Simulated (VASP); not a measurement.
# Ta4Ge3 (P-43m) in VASP: single point with PBE

Aim: the single point of Ta4Ge3 with PBE.

All numbers are computed with VASP 6.6.1; they aren't measurements. Logs are shortened: lines on timing, memory, paths and dates and some standing lists are left out, and cuts for length are marked.

### 1 The cell of the first run

It takes space group P-43m (No. 215, cubic). The conventional cell has a = 5.347 Å, b = 5.347 Å, c = 5.347 Å, α = 90.00°, β = 90.00°, γ = 90.00°. Within 3.4 Å of Ta (site symmetry 3m) lie 3 Ge at 2.58 Å and 3 Ta at 2.78 Å. Ge (site symmetry -42m) has 4 Ta at 2.58 Å within 3.4 Å.

The cell was generated, and may not be a known phase.

### 2 Single point, PBE

INCAR reads:

```
SYSTEM = Ta4Ge3
PREC = Accurate
ENCUT = 500
EDIFF = 1E-6
ISMEAR = 0
SIGMA = 0.2
LREAL = .FALSE.
LASPH = .TRUE.
NELM = 120
ALGO = Normal
ISIF = 2
LWAVE = .FALSE.
LCHARG = .FALSE.
GGA = PE
NBANDS = 52
GGA_COMPAT = .FALSE.
```

KPOINTS reads:

```
Automatic mesh
0
G
  3 3 3
  0 0 0
```

POSCAR reads:

```
Ta4Ge3
1.0
    5.3466957415      0.0000000000      0.0000000000
    0.0000000000      5.3466957415      0.0000000000
    0.0000000000      0.0000000000      5.3466957415
Ta Ge
4 3
Direct
    0.6840207423      0.3159792577      0.3159792577
    0.3159792577      0.6840207423      0.3159792577
    0.3159792577      0.3159792577      0.6840207423
    0.6840207423      0.6840207423      0.6840207423
    0.0000000000      0.0000000000      0.5000000000
    0.5000000000      0.0000000000      0.0000000000
    0.0000000000      0.5000000000      0.0000000000
```

Potentials or basis: VASP PAW PBE potentials, release 64 (Ta_pv, Ge_d).

Command:

```console
cat potpaw_PBE.64/Ta_pv/POTCAR potpaw_PBE.64/Ge_d/POTCAR > POTCAR
mpirun -np 1 vasp_std > vasp.out
```

OUTCAR:

```text
SYSTEM = Ta4Ge3
   PREC = Accurate
   ENCUT = 500
   EDIFF = 1E-6
   ISMEAR = 0
   LREAL = .FALSE.
   LASPH = .TRUE.
   NELM = 120
   ISIF = 2
   GGA = PE

 ion  position               nearest neighbor table
   1  0.684  0.316  0.316-   5 2.58   6 2.58   7 2.58   2 2.78   3 2.78   4 2.78
   2  0.316  0.684  0.316-   5 2.58   6 2.58   7 2.58   1 2.78   3 2.78   4 2.78
   3  0.316  0.316  0.684-   5 2.58   6 2.58   7 2.58   1 2.78   2 2.78   4 2.78
   4  0.684  0.684  0.684-   5 2.58   6 2.58   7 2.58   1 2.78   2 2.78   3 2.78
   5  0.000  0.000  0.500-   1 2.58   2 2.58   3 2.58   4 2.58
   6  0.500  0.000  0.000-   1 2.58   2 2.58   3 2.58   4 2.58
   7  0.000  0.500  0.000-   1 2.58   2 2.58   3 2.58   4 2.58

  LATTYP: Found a simple cubic cell.
 ALAT       =     5.3466957415

  Lattice vectors:

 A1 = (   5.3466957415,   0.0000000000,   0.0000000000)
 A2 = (   0.0000000000,   5.3466957415,   0.0000000000)
 A3 = (   0.0000000000,   0.0000000000,   5.3466957415)

Analysis of symmetry for initial positions (statically):
=====================================================================
 Subroutine PRICEL returns:
 Original cell was already a primitive cell.

 Routine SETGRP: Setting up the symmetry group for a
 simple cubic supercell.

 Subroutine GETGRP returns: Found 24 space group operations
 (whereof 24 operations were pure point group operations)
 out of a pool of 48 trial point group operations.

The static configuration has the point symmetry T_d .

Analysis of symmetry for dynamics (positions and initial velocities):
=====================================================================
 Subroutine PRICEL returns:
 Original cell was already a primitive cell.

 Routine SETGRP: Setting up the symmetry group for a
 simple cubic supercell.

 Subroutine GETGRP returns: Found 24 space group operations
 (whereof 24 operations were pure point group operations)
 out of a pool of 48 trial point group operations.

The dynamic configuration has the point symmetry T_d .

 Subroutine INISYM returns: Found 24 space group operations
 (whereof 24 operations are pure point group operations),
 and found     1 'primitive' translations

----------------------------------------------------------------------------------------

                                     Primitive cell

  volume of cell :     152.8468

  direct lattice vectors                    reciprocal lattice vectors
     5.346695741  0.000000000  0.000000000     0.187031402  0.000000000  0.000000000
     0.000000000  5.346695741  0.000000000     0.000000000  0.187031402  0.000000000
     0.000000000  0.000000000  5.346695741     0.000000000  0.000000000  0.187031402

  length of vectors
     5.346695741  5.346695741  5.346695741     0.187031402  0.187031402  0.187031402

  position of ions in fractional coordinates (direct lattice)
     0.684020742  0.315979258  0.315979258
     0.315979258  0.684020742  0.315979258
     0.315979258  0.315979258  0.684020742
     0.684020742  0.684020742  0.684020742
     0.000000000  0.000000000  0.500000000
     0.500000000  0.000000000  0.000000000
     0.000000000  0.500000000  0.000000000

  ion indices of the primitive-cell ions
   primitive index   ion index
                 1           1
                 2           2
                 3           3
                 4           4
                 5           5
                 6           6
                 7           7

----------------------------------------------------------------------------------------

 KPOINTS: Automatic mesh

Automatic generation of k-mesh.
 Grid dimensions read from file:
 generate k-points for:    3    3    3

 Generating k-lattice:

  Cartesian coordinates                     Fractional coordinates (reciprocal lattice)
     0.062343801  0.000000000  0.000000000     0.333333333  0.000000000  0.000000000
     0.000000000  0.062343801  0.000000000     0.000000000  0.333333333  0.000000000
     0.000000000  0.000000000  0.062343801     0.000000000  0.000000000  0.333333333

  Length of vectors
     0.062343801  0.062343801  0.062343801

  Shift w.r.t. Gamma in fractional coordinates (k-lattice)
     0.000000000  0.000000000  0.000000000

 Subroutine IBZKPT returns following result:
 ===========================================

 Found      4 irreducible k-points:

 Following reciprocal coordinates:
            Coordinates               Weight
  0.000000  0.000000  0.000000      1.000000
  0.333333  0.000000  0.000000      6.000000
  0.333333  0.333333  0.000000     12.000000
  0.333333  0.333333  0.333333      8.000000
   k-points           NKPTS =      4   k-points in BZ     NKDIM =      4   number of bands    NBANDS=     52
   number of dos      NEDOS =    301   number of ions     NIONS =      7
   total plane-waves  NPLWV =  64000
   dimension x,y,z NGX =    40 NGY =   40 NGZ =   40
   dimension x,y,z NGXF=    80 NGYF=   80 NGZF=   80
   ions per type =               4   3
   NGX,Y,Z   is equivalent  to a cutoff of  12.44, 12.44, 12.44 a.u.
   NGXF,Y,Z  is equivalent  to a cutoff of  24.87, 24.87, 24.87 a.u.
 SYSTEM =  Ta4Ge3
   PREC   = accura    normal or accurate (medium, high low for compatibility)
   ISTART =      0    job   : 0-new  1-cont  2-samecut
   ICHARG =      2    charge: 1-file 2-atom 10-const
   ISPIN  =      1    spin polarized calculation?
   LNONCOLLINEAR =      F non collinear calculations
   LSORBIT =      F    spin-orbit coupling
   LASPH  =      T    aspherical Exc in radial PAW
   ENCUT  =  500.0 eV  36.75 Ry    6.06 a.u.   9.75  9.75  9.75*2*pi/ulx,y,z
   NELM   =    120;   NELMIN=  2; NELMDL= -5     # of ELM steps
   EDIFF  = 0.1E-05   stopping-criterion for ELM
   LREAL  =      F    real-space projection
   EDIFFG = 0.1E-04   stopping-criterion for IOM
   NSW    =      0    number of steps for IOM
   IBRION =     -1    ionic relax: 0-MD 1-quasi-New 2-CG
   NFREE  =      0    steps in history (QN), initial steepest desc. (CG)
   ISIF   =      2    stress and relaxation
   ISYM   =      2    0-nonsym 1-usesym 2-fastsym
   POTIM  = 0.5000    time-step for ionic-motion
   TEBEG  =    0.0;   TEEND  =   0.0 temperature during run
   PSTRESS=    0.0 pullay stress
   NELECT =      86.0000    total number of electrons
   NUPDOWN=      -1.0000    fix difference up-down
   EMIN   =  10.00;   EMAX   =-10.00  energy-range for DOS
   EFERMI =   0.00;   METHOD = LEGACY
   ISMEAR =     0;   SIGMA  =   0.20  broadening in eV -4-tet -1-fermi 0-gaus
   EFERMI_NEDOS =   21; number of points for ismear=-14 and -15
   IALGO  =     38    algorithm
   IMIX   =      4    mixing-type and parameters
     AMIX     =   0.40;   BMIX     =  1.00
     AMIX_MAG =   1.60;   BMIX_MAG =  1.00
  volume/ion in A,a.u.               =      21.84       147.35
  Fermi-wavevector in a.u.,A,eV,Ry     =   1.351519  2.554001 24.852453  1.826604
  Thomas-Fermi vector in A             =   2.478934
   LORBIT       =      0    0 simple, 1 ext, 2 COOP (PROOUT), +10 PAW based schemes
   GGA     = PE    functional components
   LHFCALC =     F    Hartree Fock is set to
   AEXX    =    0.0000 exact exchange contribution
   IVDW    =     0    specifies the selected vdW correction
   LEPSILON=     F    determine dielectric tensor
   LRPA    =     F    only Hartree local field effects (RPA)
 non-spin polarized calculation
 Gauss-broadening in eV      SIGMA  =   0.20
  energy-cutoff  :      500.00
  volume of cell :      152.85
 maximum number of plane-waves:      3890
 NGX is ok and might be reduce to    40

 number of electron      85.9999924 magnetization

 Free energy of the ion-electron system (eV)
  ---------------------------------------------------
  ext. energy  EPLUGINS =         0.00000000
  ---------------------------------------------------
  free energy    TOTEN  =       -56.34195196 eV

  energy without entropy =      -56.25196980  energy(sigma->0) =      -56.29696088

 E-fermi :   4.4646     XC(G=0): -10.9686

 val. band max:        4.3712524891   @ k =   0.3333   0.3333   0.0000
 cond. band min:       4.5526130373   @ k =   0.3333   0.0000   0.0000
 fundamental gap:      0.1813605482
 Fermi energy:         4.4646367925

 k-point     1 :       0.0000    0.0000    0.0000
  band No.  band energies     occupation
      1     -30.4210      2.00000
      2     -30.1590      2.00000
      3     -30.1590      2.00000
      4     -30.1590      2.00000
      5     -30.1269      2.00000
      6     -30.1269      2.00000
[... 44 lines left out ...]
     51       6.4178      0.00000
     52       7.1548      0.00000

 k-point     2 :       0.3333    0.0000    0.0000
  band No.  band energies     occupation
      1     -30.4189      2.00000
      2     -30.1736      2.00000
      3     -30.1649      2.00000
      4     -30.1649      2.00000
      5     -30.1201      2.00000
      6     -30.1053      2.00000
[... 44 lines left out ...]
     51       6.9973      0.00000
     52       7.0036      0.00000

 k-point     3 :       0.3333    0.3333    0.0000
  band No.  band energies     occupation
      1     -30.4178      2.00000
      2     -30.1795      2.00000
      3     -30.1787      2.00000
      4     -30.1744      2.00000
      5     -30.1087      2.00000
      6     -30.0917      2.00000
[... 44 lines left out ...]
     51       6.6820      0.00000
     52       6.8715      0.00000

 k-point     4 :       0.3333    0.3333    0.3333
  band No.  band energies     occupation
      1     -30.4176      2.00000
      2     -30.1886      2.00000
      3     -30.1886      2.00000
      4     -30.1873      2.00000
      5     -30.0893      2.00000
      6     -30.0893      2.00000
[... 44 lines left out ...]
     51       6.8545      0.00000
     52       6.8998      0.00000

------------------------ aborting loop because EDIFF is reached ----------------------------------------

  FORCE on cell =-STRESS in cart. coord.  units (eV):
  Direction    XX          YY          ZZ          XY          YZ          ZX
  --------------------------------------------------------------------------------------
  -------------------------------------------------------------------------------------
  Total       -0.1080838     -0.1080838     -0.1080838      0.0000000      0.0000000      0.0000000
  in kB       -1.1329600     -1.1329600     -1.1329600      0.0000000      0.0000000      0.0000000
  external PRESSURE =      -1.1329600 kB  Pullay stress =       0.0000000 kB

 VOLUME and BASIS-vectors are now :
 -----------------------------------------------------------------------------
  energy-cutoff  :      500.00
  volume of cell :      152.85
      direct lattice vectors                 reciprocal lattice vectors
     5.346695741  0.000000000  0.000000000     0.187031402  0.000000000  0.000000000
     0.000000000  5.346695741  0.000000000     0.000000000  0.187031402  0.000000000
     0.000000000  0.000000000  5.346695741     0.000000000  0.000000000  0.187031402

 POSITION                                       TOTAL-FORCE (eV/Angst)
 -----------------------------------------------------------------------------------
      3.65725      1.68944      1.68944         0.036295     -0.036295     -0.036295
      1.68944      3.65725      1.68944        -0.036295      0.036295     -0.036295
      1.68944      1.68944      3.65725        -0.036295     -0.036295      0.036295
      3.65725      3.65725      3.65725         0.036295      0.036295      0.036295
      0.00000      0.00000      2.67335        -0.000000     -0.000000     -0.000000
      2.67335      0.00000      0.00000         0.000000     -0.000000      0.000000
      0.00000      2.67335      0.00000        -0.000000     -0.000000     -0.000000
 -----------------------------------------------------------------------------------
    total drift:                                0.000000      0.000000      0.000000

  FREE ENERGIE OF THE ION-ELECTRON SYSTEM (eV)
  ---------------------------------------------------
  free  energy   TOTEN  =       -56.3419519643 eV

  energy  without entropy=      -56.2519698034  energy(sigma->0) =      -56.29696088
```

Run time: 46 s. Hardware: 1 thread of Intel Xeon (Emerald Rapids), shared host; peak memory 0.23 GiB.

Results:

| Item | Value |
| --- | --- |
| Free energy | -56.3420 eV |
| Pressure | -0.1 GPa |
| Largest force | 0.063 eV/Å |
| Band gap on the k mesh | 0.18 eV (least direct gap 0.34 eV) |

Forces in eV/Å, atoms in the order of the input:
```
Ta   0.036 -0.036 -0.036
Ta  -0.036  0.036 -0.036
Ta  -0.036 -0.036  0.036
Ta   0.036  0.036  0.036
Ge   0.000  0.000  0.000
Ge   0.000  0.000  0.000
Ge   0.000  0.000  0.000
```

Levels at points of the mesh, in eV from the valence-band top:
| k point | band 40 | band 41 | band 42 | band 43 | band 44 | band 45 | band 46 | band 47 |
| --- | --- | --- | --- | --- | --- | --- | --- | --- |
| (0.00, 0.00, 0.00) | -1.17 | -1.17 | -1.17 | -1.15 | 0.78 | 0.78 | 0.78 | 1.46 |

Caveat: spin-orbit coupling is left out, which moves the levels of the heavy elements; an odd mesh through Γ misses points on the zone boundary, where band edges can lie.
